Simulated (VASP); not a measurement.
# GaSb (sol) (R3m) in VASP: notebook, part 2 of 2

VASP 6.6.1.

### 3 Single point, PBEsol

INCAR

```
SYSTEM = GaSb
PREC = Accurate
ENCUT = 500
EDIFF = 1E-6
ISMEAR = 0
SIGMA = 0.01
LREAL = .False.
LASPH = .True.
NELM = 120
ALGO = Normal
ISIF = 2
LWAVE = .False.
LCHARG = .False.
GGA = PS
NBANDS = 16
GGA_COMPAT = .False.
```

KPOINTS

```
regular mesh
0
Gamma
  12 12 12
  0 0 0
```

POSCAR

```
GaSb
1.0
   -0.0245483275      3.0373878994      3.0373878994
    3.0373878994     -0.0245483275      3.0373878994
    3.0373878994      3.0373878994     -0.0245483275
Ga Sb
1 1
Direct
   -0.0006341376     -0.0006341376     -0.0006341376
    0.2506341376      0.2506341376      0.2506341376
```

Potentials or basis: VASP PAW PBE potentials, release 64 (Ga_d, Sb).

Launch:

```sh
cat potpaw_PBE.64/Ga_d/POTCAR potpaw_PBE.64/Sb/POTCAR > POTCAR
mpirun -np 1 vasp_std > vasp.out
```

OUTCAR:

```text
SYSTEM = GaSb
   PREC = Accurate
   ENCUT = 500
   EDIFF = 1E-6
   ISMEAR = 0
   LREAL = .False.
   LASPH = .True.
   NELM = 120
   ISIF = 2
   GGA = PS

 ion  position               nearest neighbor table
   1  0.999  0.999  0.999-   2 2.63   2 2.64   2 2.64   2 2.64
   2  0.251  0.251  0.251-   1 2.63   1 2.64   1 2.64   1 2.64

  LATTYP: Found a trigonal (rhomboedric) cell.
 ALAT       =     4.2955853062
 COS(alpha) =     0.4919018824

  Lattice vectors:

 A1 = (  -0.0245483275,   3.0373878994,   3.0373878994)
 A2 = (   3.0373878994,  -0.0245483275,   3.0373878994)
 A3 = (   3.0373878994,   3.0373878994,  -0.0245483275)

Analysis of symmetry for initial positions (statically):
=====================================================================
 Subroutine PRICEL returns:
 Original cell was already a primitive cell.

 Routine SETGRP: Setting up the symmetry group for a
 trigonal (rhombohedral) supercell.

 Subroutine GETGRP returns: Found  6 space group operations
 (whereof  6 operations were pure point group operations)
 out of a pool of 12 trial point group operations.

The static configuration has the point symmetry C_3v.

Analysis of symmetry for dynamics (positions and initial velocities):
=====================================================================
 Subroutine PRICEL returns:
 Original cell was already a primitive cell.

 Routine SETGRP: Setting up the symmetry group for a
 trigonal (rhombohedral) supercell.

 Subroutine GETGRP returns: Found  6 space group operations
 (whereof  6 operations were pure point group operations)
 out of a pool of 12 trial point group operations.

The dynamic configuration has the point symmetry C_3v.

 Subroutine INISYM returns: Found  6 space group operations
 (whereof  6 operations are pure point group operations),
 and found     1 'primitive' translations

----------------------------------------------------------------------------------------

                                     Primitive cell

  volume of cell :      56.7236

  direct lattice vectors                    reciprocal lattice vectors
    -0.024548328  3.037387899  3.037387899    -0.162632809  0.163957925  0.163957925
     3.037387899 -0.024548328  3.037387899     0.163957925 -0.162632809  0.163957925
     3.037387899  3.037387899 -0.024548328     0.163957925  0.163957925 -0.162632809

  length of vectors
     4.295585306  4.295585306  4.295585306     0.283220467  0.283220467  0.283220467

  position of ions in fractional coordinates (direct lattice)
     0.999365862  0.999365862  0.999365862
     0.250634138  0.250634138  0.250634138

  ion indices of the primitive-cell ions
   primitive index   ion index
                 1           1
                 2           2

----------------------------------------------------------------------------------------

 KPOINTS: regular mesh

Automatic generation of k-mesh.
 Grid dimensions read from file:
 generate k-points for:   12   12   12

 Generating k-lattice:

  Cartesian coordinates                     Fractional coordinates (reciprocal lattice)
    -0.013552734  0.013663160  0.013663160     0.083333333  0.000000000 -0.000000000
     0.013663160 -0.013552734  0.013663160     0.000000000  0.083333333 -0.000000000
     0.013663160  0.013663160 -0.013552734     0.000000000  0.000000000  0.083333333

  Length of vectors
     0.023601706  0.023601706  0.023601706

  Shift w.r.t. Gamma in fractional coordinates (k-lattice)
     0.000000000  0.000000000  0.000000000

 Subroutine IBZKPT returns following result:
 ===========================================

 Found    189 irreducible k-points:

 Following reciprocal coordinates:
            Coordinates               Weight
  0.000000  0.000000  0.000000      1.000000
  0.083333  0.000000  0.000000      6.000000
  0.166667  0.000000 -0.000000      6.000000
  0.250000  0.000000 -0.000000      6.000000
  0.333333  0.000000 -0.000000      6.000000
  0.416667  0.000000  0.000000      6.000000
[... 16 lines left out ...]
  0.500000  0.166667 -0.000000     12.000000
 -0.416667  0.166667  0.000000     12.000000
 [... further k-points ...]
   k-points           NKPTS =    189   k-points in BZ     NKDIM =    189   number of bands    NBANDS=     16
   number of dos      NEDOS =    301   number of ions     NIONS =      2
   total plane-waves  NPLWV =  32768
   dimension x,y,z NGX =    32 NGY =   32 NGZ =   32
   dimension x,y,z NGXF=    64 NGYF=   64 NGZF=   64
   ions per type =               1   1
   NGX,Y,Z   is equivalent  to a cutoff of  12.38, 12.38, 12.38 a.u.
   NGXF,Y,Z  is equivalent  to a cutoff of  24.77, 24.77, 24.77 a.u.
 SYSTEM =  GaSb
   PREC   = accura    normal or accurate (medium, high low for compatibility)
   ISTART =      0    job   : 0-new  1-cont  2-samecut
   ICHARG =      2    charge: 1-file 2-atom 10-const
   ISPIN  =      1    spin polarized calculation?
   LNONCOLLINEAR =      F non collinear calculations
   LSORBIT =      F    spin-orbit coupling
   LASPH  =      T    aspherical Exc in radial PAW
   ENCUT  =  500.0 eV  36.75 Ry    6.06 a.u.   7.83  7.83  7.83*2*pi/ulx,y,z
   NELM   =    120;   NELMIN=  2; NELMDL= -5     # of ELM steps
   EDIFF  = 0.1E-05   stopping-criterion for ELM
   LREAL  =      F    real-space projection
   EDIFFG = 0.1E-04   stopping-criterion for IOM
   NSW    =      0    number of steps for IOM
   IBRION =     -1    ionic relax: 0-MD 1-quasi-New 2-CG
   NFREE  =      0    steps in history (QN), initial steepest desc. (CG)
   ISIF   =      2    stress and relaxation
   ISYM   =      2    0-nonsym 1-usesym 2-fastsym
   POTIM  = 0.5000    time-step for ionic-motion
   TEBEG  =    0.0;   TEEND  =   0.0 temperature during run
   PSTRESS=    0.0 pullay stress
   NELECT =      18.0000    total number of electrons
   NUPDOWN=      -1.0000    fix difference up-down
   EMIN   =  10.00;   EMAX   =-10.00  energy-range for DOS
   EFERMI =   0.00;   METHOD = LEGACY
   ISMEAR =     0;   SIGMA  =   0.01  broadening in eV -4-tet -1-fermi 0-gaus
   EFERMI_NEDOS =   21; number of points for ismear=-14 and -15
   IALGO  =     38    algorithm
   IMIX   =      4    mixing-type and parameters
     AMIX     =   0.40;   BMIX     =  1.00
     AMIX_MAG =   1.60;   BMIX_MAG =  1.00
  volume/ion in A,a.u.               =      28.36       191.39
  Fermi-wavevector in a.u.,A,eV,Ry     =   1.116634  2.110133 16.964729  1.246872
  Thomas-Fermi vector in A             =   2.253250
   LORBIT       =      0    0 simple, 1 ext, 2 COOP (PROOUT), +10 PAW based schemes
   GGA     = PS    functional components
   LHFCALC =     F    Hartree Fock is set to
   AEXX    =    0.0000 exact exchange contribution
   IVDW    =     0    specifies the selected vdW correction
   LEPSILON=     F    determine dielectric tensor
   LRPA    =     F    only Hartree local field effects (RPA)
 non-spin polarized calculation
 Gauss-broadening in eV      SIGMA  =   0.01
  energy-cutoff  :      500.00
  volume of cell :       56.72
 maximum number of plane-waves:      1454
   NGX = 15   NGY = 15   NGZ = 15

 number of electron      17.9999987 magnetization

 Free energy of the ion-electron system (eV)
  ---------------------------------------------------
  ext. energy  EPLUGINS =         0.00000000
  ---------------------------------------------------
  free energy    TOTEN  =        -8.15307512 eV

  energy without entropy =       -8.15307512  energy(sigma->0) =       -8.15307512

 E-fermi :   4.8831     XC(G=0):  -9.3073

 val. band max:        4.8482527981   @ k =   0.0000   0.0000   0.0000
 cond. band min:       4.9179484225   @ k =   0.0000   0.0000   0.0000
 fundamental gap:      0.0696956244
 Fermi energy:         4.8830988429

 k-point     1 :       0.0000    0.0000    0.0000
  band No.  band energies     occupation
      1     -10.1903      2.00000
      2     -10.1903      2.00000
      3     -10.1901      2.00000
      4     -10.1385      2.00000
      5     -10.1385      2.00000
      6      -6.7438      2.00000
[... 8 lines left out ...]
     15      13.4440      0.00000
     16      13.4440      0.00000
[... 419 lines left out ...]
 k-point    24 :      -0.4167    0.1667    0.0000
  band No.  band energies     occupation
      1     -10.2224      2.00000
      2     -10.1766      2.00000
      3     -10.1757      2.00000
      4     -10.1405      2.00000
      5     -10.1384      2.00000
      6      -4.9096      2.00000
[... 8 lines left out ...]
     15      13.5346      0.00000
     16      13.8915      0.00000

 [... further k-points ...]
[... 5 lines left out ...]
  --------------------------------------------------------------------------------------
  -------------------------------------------------------------------------------------
  Total        0.1424254      0.1424254      0.1424254      0.1092910      0.1092910      0.1092910
  in kB        4.0228520      4.0228520      4.0228520      3.0869602      3.0869602      3.0869602
  external PRESSURE =       4.0228520 kB  Pullay stress =       0.0000000 kB

 VOLUME and BASIS-vectors are now :
 -----------------------------------------------------------------------------
  energy-cutoff  :      500.00
  volume of cell :       56.72
      direct lattice vectors                 reciprocal lattice vectors
    -0.024548328  3.037387899  3.037387899    -0.162632809  0.163957925  0.163957925
     3.037387899 -0.024548328  3.037387899     0.163957925 -0.162632809  0.163957925
     3.037387899  3.037387899 -0.024548328     0.163957925  0.163957925 -0.162632809

 POSITION                                       TOTAL-FORCE (eV/Angst)
 -----------------------------------------------------------------------------------
      6.04639      6.04639      6.04639         0.001409      0.001409      0.001409
      1.51639      1.51639      1.51639        -0.001409     -0.001409     -0.001409
 -----------------------------------------------------------------------------------
    total drift:                               -0.000702     -0.000702     -0.000702

  FREE ENERGIE OF THE ION-ELECTRON SYSTEM (eV)
  ---------------------------------------------------
  free  energy   TOTEN  =        -8.1530751191 eV

  energy  without entropy=       -8.1530751191  energy(sigma->0) =       -8.15307512
```

stdout:

```text
POSCAR found type information on POSCAR GaSb
 POSCAR found :  2 types and       2 ions
 scaLAPACK will be used
 -----------------------------------------------------------------------------
|                                                                             |
|                                                                             |
|     You enforced a specific xc type in the INCAR file but a different       |
|     I HOPE YOU KNOW WHAT YOU ARE DOING!                                     |
|                                                                             |
 -----------------------------------------------------------------------------

 LDA part: xc-table for (Slater+PW92), standard interpolation
 POSCAR, INCAR and KPOINTS ok, starting setup
 FFT: planning ... GRIDC
 FFT: planning ... GRID_SOFT
 FFT: planning ... GRID
 WAVECAR not read
 entering main loop
```

Run time: 84 s. Hardware: 1 thread of Intel Xeon 6975P-C, shared host; peak memory 0.3 GiB.

Results:

- Free energy: -8.1531 eV
- Pressure: 0.4 GPa
- Band gap on the k mesh: 0.07 eV, direct

Forces in eV/Å, atoms in the order of the input:
```
Ga   0.001  0.001  0.001
Sb  -0.001 -0.001 -0.001
```

Levels at points of the mesh, in eV from the valence-band top:
```csv
k point,band 5,band 6,band 7,band 8,band 9,band 10,band 11,band 12,band 13,band 14
"(0.00, 0.00, 0.00)",-14.99,-11.59,-0.06,-0.06,0.00,0.07,2.70,2.70,2.80,5.61
"(0.50, 0.00, 0.00)",-14.99,-9.95,-6.47,-1.20,-1.15,0.38,3.69,3.73,6.31,9.23
"(0.50, 0.50, 0.00)",-14.98,-9.09,-6.90,-2.69,-2.60,0.80,1.13,8.67,8.72,10.03
"(0.50, 0.50, 0.50)",-14.99,-9.89,-6.44,-1.25,-1.25,0.23,3.64,3.64,6.23,9.35
```

Caveat: the PAW data sets were made with another functional, which shifts forces and pressure a little; spin-orbit coupling is left out, which moves the levels of the heavy elements. A k mesh can miss the band edges.

### 4 Single point, PBEsol

INCAR

```
PREC = Accurate
ENCUT = 500
EDIFF = 1E-6
ISMEAR = 0
SIGMA = 0.01
LREAL = F
LASPH = T
NELM = 120
ALGO = Normal
ISIF = 2
LWAVE = F
LCHARG = F
GGA = PS
NBANDS = 16
GGA_COMPAT = F
```

KPOINTS

```
Automatic mesh
0
Gamma
  12 12 12
```

POSCAR is that of step 3.

Potentials or basis: VASP PAW PBE potentials, release 64 (Ga_d, Sb).

Launch:

```sh
cat potpaw_PBE.64/Ga_d/POTCAR potpaw_PBE.64/Sb/POTCAR > POTCAR
mpirun -np 1 vasp_std > vasp.out
```

OUTCAR:

```text
PREC = Accurate
   ENCUT = 500
   EDIFF = 1E-6
   ISMEAR = 0
   LREAL = F
   LASPH = T
   NELM = 120
   ISIF = 2
   GGA = PS

 ion  position               nearest neighbor table
   1  0.999  0.999  0.999-   2 2.63   2 2.64   2 2.64   2 2.64
   2  0.251  0.251  0.251-   1 2.63   1 2.64   1 2.64   1 2.64

  LATTYP: Found a trigonal (rhomboedric) cell.
 ALAT       =     4.2955853062
 COS(alpha) =     0.4919018824

  Lattice vectors:

 A1 = (  -0.0245483275,   3.0373878994,   3.0373878994)
 A2 = (   3.0373878994,  -0.0245483275,   3.0373878994)
[... 625 lines left out ...]
      4     -10.1405      2.00000
      5     -10.1384      2.00000
      6      -4.9096      2.00000
[... 8 lines left out ...]
     15      13.5346      0.00000
     16      13.8915      0.00000

 [... further k-points ...]
[... 5 lines left out ...]
  --------------------------------------------------------------------------------------
  -------------------------------------------------------------------------------------
  Total        0.1424254      0.1424254      0.1424254      0.1092910      0.1092910      0.1092910
  in kB        4.0228520      4.0228520      4.0228520      3.0869602      3.0869602      3.0869602
  external PRESSURE =       4.0228520 kB  Pullay stress =       0.0000000 kB

 VOLUME and BASIS-vectors are now :
 -----------------------------------------------------------------------------
  energy-cutoff  :      500.00
  volume of cell :       56.72
      direct lattice vectors                 reciprocal lattice vectors
    -0.024548328  3.037387899  3.037387899    -0.162632809  0.163957925  0.163957925
     3.037387899 -0.024548328  3.037387899     0.163957925 -0.162632809  0.163957925
     3.037387899  3.037387899 -0.024548328     0.163957925  0.163957925 -0.162632809

 POSITION                                       TOTAL-FORCE (eV/Angst)
 -----------------------------------------------------------------------------------
      6.04639      6.04639      6.04639         0.001409      0.001409      0.001409
      1.51639      1.51639      1.51639        -0.001409     -0.001409     -0.001409
 -----------------------------------------------------------------------------------
    total drift:                               -0.000702     -0.000702     -0.000702

  FREE ENERGIE OF THE ION-ELECTRON SYSTEM (eV)
  ---------------------------------------------------
  free  energy   TOTEN  =        -8.1530751191 eV

  energy  without entropy=       -8.1530751191  energy(sigma->0) =       -8.15307512
```

stdout:

```text
POSCAR found type information on POSCAR GaSb
 POSCAR found :  2 types and       2 ions
 scaLAPACK will be used
 -----------------------------------------------------------------------------
|                                                                             |
|                                                                             |
|     You enforced a specific xc type in the INCAR file but a different       |
|     I HOPE YOU KNOW WHAT YOU ARE DOING!                                     |
|                                                                             |
 -----------------------------------------------------------------------------

 LDA part: xc-table for (Slater+PW92), standard interpolation
 POSCAR, INCAR and KPOINTS ok, starting setup
 FFT: planning ... GRIDC
 FFT: planning ... GRID_SOFT
 FFT: planning ... GRID
 WAVECAR not read
 entering main loop
```

It took 84 s on 1 thread of Intel Xeon 6975P-C, shared host; peak memory 0.3 GiB.

What came out:

| Property | Result |
| --- | --- |
| Free energy | -8.1531 eV |
| Pressure | 0.4 GPa |
| Band gap on the k mesh | 0.07 eV, direct |

Forces on the atoms (eV/Å):
```
Ga   0.001  0.001  0.001
Sb  -0.001 -0.001 -0.001
```

Levels at points of the mesh, in eV from the valence-band top:
```csv
k point,band 5,band 6,band 7,band 8,band 9,band 10,band 11,band 12,band 13,band 14
"(0.00, 0.00, 0.00)",-14.99,-11.59,-0.06,-0.06,0.00,0.07,2.70,2.70,2.80,5.61
"(0.50, 0.00, 0.00)",-14.99,-9.95,-6.47,-1.20,-1.15,0.38,3.69,3.73,6.31,9.23
"(0.50, 0.50, 0.00)",-14.98,-9.09,-6.90,-2.69,-2.60,0.80,1.13,8.67,8.72,10.03
"(0.50, 0.50, 0.50)",-14.99,-9.89,-6.44,-1.25,-1.25,0.23,3.64,3.64,6.23,9.35
```

Caveat: the PAW data sets were made with another functional, which shifts forces and pressure a little; spin-orbit coupling is left out, which moves the levels of the heavy elements. A k mesh can miss the band edges.

### 5 Single point, PBEsol (strained cell)

INCAR

```
SYSTEM = GaSb
  ALGO = Normal
  EDIFF = 1E-6
  ENCUT = 500
  GGA = PS
  GGA_COMPAT = .FALSE.
  ISIF = 2
  ISMEAR = 0
  LASPH = .TRUE.
  LCHARG = .TRUE.
  LELF = .TRUE.
  LREAL = .FALSE.
  LVHAR = .TRUE.
  LWAVE = .FALSE.
  NBANDS = 16
  NELM = 120
  PREC = Accurate
  SIGMA = 0.1
```

KPOINTS

```
k-points
0
G
  12 12 12
  0 0 0
```

POSCAR

```
GaSb
1.0
   -0.0254639203      3.0378456959      3.0378456959
    3.0378456959     -0.0254639203      3.0378456959
    3.0378456959      3.0378456959     -0.0254639203
Ga Sb
1 1
Direct
   -0.0006341376     -0.0006341376     -0.0006341376
    0.2506341376      0.2506341376      0.2506341376
```

Launch:

```sh
cat potpaw_PBE.64/Ga_d/POTCAR potpaw_PBE.64/Sb/POTCAR > POTCAR
mpirun -np 1 vasp_std > vasp.out
```

Run time: 93 s. Hardware: 1 thread of Intel Xeon 6975P-C, shared host; peak memory 0.3 GiB.

The run converged. Its results:

```yaml
Free_energy: -8.1531 eV
Pressure: 0.4 GPa
Band_gap_on_the_k_mesh: 0.07 eV, direct
```

Stress tensor (GPa, compression positive):
```
0.36 0.33 0.33
0.33 0.36 0.33
0.33 0.33 0.36
```

Levels at points of the mesh, in eV from the valence-band top:
```
           k point  band 5  band 6  band 7  band 8  band 9  band 10  band 11  band 12  band 13  band 14
(0.00, 0.00, 0.00)  -14.98  -11.58   -0.05   -0.05    0.00     0.07     2.70     2.70     2.81     5.62
(0.50, 0.00, 0.00)  -14.98   -9.94   -6.46   -1.20   -1.14     0.38     3.70     3.74     6.32     9.23
(0.50, 0.50, 0.00)  -14.98   -9.09   -6.89   -2.68   -2.59     0.80     1.14     8.67     8.72    10.03
(0.50, 0.50, 0.50)  -14.98   -9.88   -6.44   -1.25   -1.25     0.23     3.65     3.65     6.23     9.35
```

Caveat: the cell differs from its parent crystal (strained cell); the PAW data sets were made with another functional, which shifts forces and pressure a little; spin-orbit coupling is left out, which moves the levels of the heavy elements. A k mesh can miss the band edges.

### 6 Overview

```tsv
cell	smearing	gap on the mesh (eV)	pressure (GPa)
a = 4.296 Å, angles 60.5°, 2 atoms	gaussian 0.1 eV	0.07	0.4
a = 4.296 Å, angles 60.5°, 2 atoms	gaussian 0.01 eV	0.07	0.4
a = 4.296 Å, angles 60.6°, 2 atoms	gaussian 0.1 eV	0.07	0.4
```

Alike in all rows: task single point; level PBEsol; potentials or basis VASP PAW PBE potentials, release 64 (Ga_d, Sb); no spin polarisation; k mesh 12 × 12 × 12; cutoff (eV) 500.

Caveats: the PAW data sets were made with another functional, which shifts forces and pressure a little; spin-orbit coupling is left out, which moves the levels of the heavy elements.

Absolute energies hang on the potentials; compare differences alone.
